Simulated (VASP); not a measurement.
Wanted: the native input for a VASP 6.6.1 run.

* Task: single point
* Functional: LDA
* Potentials or basis: VASP PAW LDA potentials, release 64 (B, As)
* Cutoff: 500 eV
* k mesh: 15 × 15 × 15
* Occupations: fermi-dirac, width 0.05 eV
* Spin: no spin polarisation
* Dipole correction: no
* Further INCAR settings: ALGO = Normal; EDIFF = 1e-06; NBANDS = 11

The structure of BAs (zincblende type) lies in POSCAR:

```
BAs
1.0
    0.0000000000      2.3179767790      2.3179767790
    2.3179767790      0.0000000000      2.3179767790
    2.3179767790      2.3179767790      0.0000000000
B As
1 1
Direct
    0.0000000000      0.0000000000      0.0000000000
    0.2500000000      0.2500000000      0.2500000000
```

One way to write it, as run:

INCAR

```
PREC = Accurate
ENCUT = 500
EDIFF = 1E-6
ISMEAR = -1
SIGMA = 0.05
LREAL = F
LASPH = T
NELM = 120
ALGO = Normal
ISIF = 2
LWAVE = F
LCHARG = F
NBANDS = 11
GGA_COMPAT = F
```

KPOINTS

```
regular mesh
0
Gamma
  15 15 15
```

Potentials or basis: VASP PAW LDA potentials, release 64 (B, As).

Launch:

```bash
$ cat potpaw_LDA.64/B/POTCAR potpaw_LDA.64/As/POTCAR > POTCAR
$ mpirun -np 1 vasp_std > vasp.out
```

Results of the run:

```json
{
  "Pressure": "11.5 GPa",
  "Band gap on the k mesh": "1.04 eV (least direct gap 3.37 eV)"
}
```

Caveat: the cell stands under pressure; an odd mesh through Γ misses points on the zone boundary, where band edges can lie.

Wall time 9.7 s on 1 thread of Intel Xeon 8481C, on a shared host, peak memory 0.15 GiB.
